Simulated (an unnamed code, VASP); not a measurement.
# C: VASP beside the unnamed code

```
CELL_PARAMETERS angstrom
0.00000 1.76572 1.76572
1.76572 0.00000 1.76572
1.76572 1.76572 0.00000
ATOMIC_POSITIONS crystal
C 0.00000 0.00000 0.00000
C 0.25000 0.25000 0.25000
```

Alike in both runs: task single point; functional LDA; k mesh 12 × 12 × 12; occupations gaussian, width 0.02 eV; no spin polarisation.

|  | VASP | unnamed code |
| --- | --- | --- |
| version | VASP 6.6.1 | unnamed code |
| potentials or method | VASP PAW LDA potentials, release 64 (C), cutoff 600 eV | scalar-relativistic, plane waves, PAW |
| valence electrons in the cell | 8 | 8 |

The unnamed code gave:

```
gap on the k mesh at the Fermi level (eV) : 4.20
least direct gap on the mesh (eV)         : 5.62
pressure (GPa)                            : 0.0
```

What did VASP give for the same quantities?

gap on the k mesh at the Fermi level (eV): 4.20; least direct gap on the mesh (eV): 5.63; pressure (GPa): 0.9.

LDA's correlation is that of Perdew and Zunger in VASP and of Perdew and Wang (1992) in the unnamed code.

How long it took:

- unnamed code: 0.55 s of wall time on 8 threads of an Intel Xeon Platinum 8259CL (Skylake/Cascade Lake), started by `dft run input.yaml --threads 8 --pin off --max-ram 24576MiB --backend cpu --events-out ev --progress --plain --runs-dir out`.

Each run was timed once on a shared host, so it is rough. A run may also have computed things that aren't shown. The unnamed code was a development build.
